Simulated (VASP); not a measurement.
# Pd (I4/mmm) in VASP: notebook, part 2 of 2

VASP 6.6.1. The steps go on from the part before.

**4. Electric field gradients, LDA (zz strain of +1 %)**

INCAR reads:

```
ALGO     = Normal         # electronic algorithm
EDIFF    = 1E-8           # SCF threshold, eV
ENCUT    = 400            # plane-wave cutoff, eV
GGA      = CA             # functional
GGA_COMPAT= F            
ISIF     = 2              # what is computed and relaxed
ISMEAR   = -1             # smearing method
LASPH    = T              # aspherical terms in the spheres
LCHARG   = F              # write CHGCAR
LEFG     = T            
LREAL    = F              # projectors in reciprocal space
LWAVE    = F              # write WAVECAR
NBANDS   = 11             # bands
NELM     = 120            # most SCF steps
PREC     = Accurate       # precision mode
SIGMA    = 0.05           # smearing width, eV
```

KPOINTS reads:

```
k-points
0
Gamma
  18 18 18
```

POSCAR reads:

```
Pd
1.0
    0.0000000000      1.9449000000      1.9643490000
    1.9449000000      0.0000000000      1.9643490000
    1.9449000000      1.9449000000      0.0000000000
Pd
1
Direct
    0.0000000000      0.0000000000      0.0000000000
```

Potentials or basis: VASP PAW LDA potentials, release 64 (Pd).

On the command line:

```bash
$ cat potpaw_LDA.64/Pd/POTCAR > POTCAR
$ mpirun -np 1 vasp_std > vasp.out
```

OUTCAR:

```text
EDIFF = 1E-8
   ENCUT = 400
   GGA = CA
   ISIF = 2
   ISMEAR = -1
   LASPH = T
   LREAL = F
   NELM = 120
   PREC = Accurate

 ion  position               nearest neighbor table
   1  0.000  0.000  0.000-

  LATTYP: Found a body centered tetragonal cell.
 ALAT       =     2.7505039575
 C/A-ratio  =     1.4283556980

  Lattice vectors:

 A1 = (  -1.9449000000,   0.0000000000,   1.9643490000)
 A2 = (   1.9449000000,   0.0000000000,   1.9643490000)
 A3 = (   0.0000000000,   1.9449000000,  -1.9643490000)

Analysis of symmetry for initial positions (statically):
=====================================================================
 Subroutine PRICEL returns:
 Original cell was already a primitive cell.

 Routine SETGRP: Setting up the symmetry group for a
 body centered tetragonal supercell.

 Subroutine GETGRP returns: Found 16 space group operations
 (whereof 16 operations were pure point group operations)
 out of a pool of 16 trial point group operations.

The static configuration has the point symmetry D_4h.

Analysis of symmetry for dynamics (positions and initial velocities):
=====================================================================
 Subroutine PRICEL returns:
 Original cell was already a primitive cell.

 Routine SETGRP: Setting up the symmetry group for a
 body centered tetragonal supercell.

 Subroutine GETGRP returns: Found 16 space group operations
 (whereof 16 operations were pure point group operations)
 out of a pool of 16 trial point group operations.

The dynamic configuration has the point symmetry D_4h.

 Subroutine INISYM returns: Found 16 space group operations
 (whereof 16 operations are pure point group operations),
 and found     1 'primitive' translations

----------------------------------------------------------------------------------------

                                     Primitive cell

  volume of cell :      14.8608

  direct lattice vectors                    reciprocal lattice vectors
     0.000000000  1.944900000  1.964349000    -0.257082626  0.257082626  0.254537254
     1.944900000  0.000000000  1.964349000     0.257082626 -0.257082626  0.254537254
     1.944900000  1.944900000  0.000000000     0.257082626  0.257082626 -0.254537254

  length of vectors
     2.764290687  2.764290687  2.750503957     0.443815465  0.443815465  0.443815465

  position of ions in fractional coordinates (direct lattice)
     0.000000000  0.000000000  0.000000000

  ion indices of the primitive-cell ions
   primitive index   ion index
                 1           1

----------------------------------------------------------------------------------------

 KPOINTS: k-points

Automatic generation of k-mesh.
 Grid dimensions read from file:
 generate k-points for:   18   18   18

 Generating k-lattice:
[... 71 lines left out ...]
   TEBEG  =    0.0;   TEEND  =   0.0 temperature during run
   PSTRESS=    0.0 pullay stress
   NELECT =      10.0000    total number of electrons
   NUPDOWN=      -1.0000    fix difference up-down
   EMIN   =  10.00;   EMAX   =-10.00  energy-range for DOS
   EFERMI =   0.00;   METHOD = LEGACY
   ISMEAR =    -1;   SIGMA  =   0.05  broadening in eV -4-tet -1-fermi 0-gaus
   EFERMI_NEDOS =   21; number of points for ismear=-14 and -15
   IALGO  =     38    algorithm
   IMIX   =      4    mixing-type and parameters
     AMIX     =   0.40;   BMIX     =  1.00
     AMIX_MAG =   1.60;   BMIX_MAG =  1.00
  volume/ion in A,a.u.               =      14.86       100.29
  Fermi-wavevector in a.u.,A,eV,Ry     =   1.434588  2.710978 28.001359  2.058042
  Thomas-Fermi vector in A             =   2.553980
   LORBIT       =      0    0 simple, 1 ext, 2 COOP (PROOUT), +10 PAW based schemes
   GGA     = CA    functional components
   LHFCALC =     F    Hartree Fock is set to
   AEXX    =    0.0000 exact exchange contribution
   IVDW    =     0    specifies the selected vdW correction
   LEPSILON=     F    determine dielectric tensor
   LRPA    =     F    only Hartree local field effects (RPA)
 non-spin polarized calculation
  energy-cutoff  :      400.00
  volume of cell :       14.86
 maximum number of plane-waves:       286
 NGX is ok and might be reduce to    18

 number of electron      10.0000000 magnetization

 number of electron       9.9999995 magnetization

 Free energy of the ion-electron system (eV)
  ---------------------------------------------------
  ext. energy  EPLUGINS =         0.00000000
  ---------------------------------------------------
  free energy    TOTEN  =        -6.48531093 eV

  energy without entropy =       -6.46697029  energy(sigma->0) =       -6.47614061

 E-fermi :   9.4685     XC(G=0): -13.4716

 val. band max:        9.4669285958   @ k =   0.5000   0.0000   0.4444
 cond. band min:       9.4699333926   @ k =  -0.3889   0.3889   0.0556
 fundamental gap:      0.0030047968
 Fermi energy:         9.4685110041

 k-point     1 :       0.0000    0.0000    0.0000
  band No.  band energies     occupation
      1       2.2844      2.00000
      2       6.5642      2.00000
      3       6.6590      2.00000
      4       6.6590      2.00000
      5       8.2036      2.00000
      6       8.3025      2.00000
      7      26.5964      0.00000
      8      31.1167      0.00000
      9      31.3452      0.00000
     10      31.3452      0.00000
     11      35.2733      0.00000
[... 309 lines left out ...]
 k-point    24 :      -0.2222    0.0556    0.0000
  band No.  band energies     occupation
      1       4.0003      2.00000
      2       6.4040      2.00000
      3       6.9156      2.00000
      4       7.0290      2.00000
      5       8.1478      2.00000
      6       8.6375      2.00000
      7      24.2488      0.00000
      8      27.6137      0.00000
      9      31.4162      0.00000
     10      33.9025      0.00000
     11      34.3464      0.00000

 [... further k-points ...]

------------------------ aborting loop because EDIFF is reached ----------------------------------------

  FORCE on cell =-STRESS in cart. coord.  units (eV):
  Direction    XX          YY          ZZ          XY          YZ          ZX
  --------------------------------------------------------------------------------------
  -------------------------------------------------------------------------------------
  Total       -0.9048710     -0.9048710     -0.9602678      0.0000000      0.0000000     -0.0000000
  in kB      -97.5560185    -97.5560185   -103.5284621      0.0000000      0.0000000     -0.0000000
  external PRESSURE =     -99.5468331 kB  Pullay stress =       0.0000000 kB

 VOLUME and BASIS-vectors are now :
 -----------------------------------------------------------------------------
  energy-cutoff  :      400.00
  volume of cell :       14.86
      direct lattice vectors                 reciprocal lattice vectors
     0.000000000  1.944900000  1.964349000    -0.257082626  0.257082626  0.254537254
     1.944900000  0.000000000  1.964349000     0.257082626 -0.257082626  0.254537254
     1.944900000  1.944900000  0.000000000     0.257082626  0.257082626 -0.254537254

 POSITION                                       TOTAL-FORCE (eV/Angst)
 -----------------------------------------------------------------------------------
      0.00000      0.00000      0.00000         0.000000     -0.000000      0.000000
 -----------------------------------------------------------------------------------
    total drift:                               -0.000000     -0.000000     -0.000000

  FREE ENERGIE OF THE ION-ELECTRON SYSTEM (eV)
  ---------------------------------------------------
  free  energy   TOTEN  =        -6.4853109324 eV

  energy  without entropy=       -6.4669702861  energy(sigma->0) =       -6.47614061

 Electric field gradients (V/A^2)
---------------------------------------------------------------------
 ion       V_xx      V_yy      V_zz      V_xy      V_xz      V_yz
---------------------------------------------------------------------
   1       0.516     0.516    -1.031     0.001     0.000     0.000
---------------------------------------------------------------------

 Electric field gradients after diagonalization (V/A^2)
 (convention: |V_zz| > |V_xx| > |V_yy|)
----------------------------------------------------------------------
 ion       V_xx      V_yy      V_zz     asymmetry (V_yy - V_xx)/ V_zz
----------------------------------------------------------------------
   1       0.517     0.515    -1.031       0.002
----------------------------------------------------------------------

           NMR quadrupolar parameters

 Cq : quadrupolar parameter    Cq=e*Q*V_zz/h
 eta: asymmetry parameters     (V_yy - V_xx)/ V_zz
 Q  : nuclear electric quadrupole moment in mb (millibarn)
----------------------------------------------------------------------
 ion       Cq(MHz)       eta       Q (mb)
----------------------------------------------------------------------
   1      -0.002       0.002       1.000
----------------------------------------------------------------------
```

It took 39 s on 1 thread of Intel Xeon 8481C, shared host; peak memory 0.16 GiB.

Results:

```
Free energy                             : -6.4853 eV
Pressure                                : -10.0 GPa
Band gap on the k mesh                  : zero (bands 5 and 6 overlap by 1.57 eV)
Largest electric field gradient by atom : Pd -1.0 V/Å²
```

Stress tensor (GPa, compression positive):
```
 -9.76   0.00   0.00
  0.00  -9.76   0.00
  0.00   0.00 -10.35
```

Electric field gradients, principal values (V/Å²):
```csv
atom,least,middle,greatest (by size)
1 Pd,0.515,0.517,-1.031
```

Caveat: the cell differs from its parent crystal (zz strain of +1 %); the cell stands under tension; without QUAD_EFG the Cq values of the log hold for a quadrupole moment of 1 mb, not for the nuclei.

**5. The runs side by side**

| cell | gap on the mesh (eV) | pressure (GPa) |
| --- | --- | --- |
| a = 2.792, b = 2.792, c = 2.751 Å, angles 60.5, 60.5, 59.0°, 1 atom | none | -13.1 |
| a = 2.764, b = 2.764, c = 2.778 Å, angles 59.8, 59.8, 60.3°, 1 atom | none | -11.6 |
| a = 2.764, b = 2.764, c = 2.751 Å, angles 60.2, 60.2, 59.7°, 1 atom | none | -10.0 |

Alike in all rows: task electric field gradients; level LDA; potentials or basis VASP PAW LDA potentials, release 64 (Pd); no spin polarisation; k mesh 18 × 18 × 18; cutoff (eV) 400; smearing fermi-dirac 0.05 eV.

Caveats: the cell stands under tension.

Absolute energies hang on the potentials; compare differences alone.
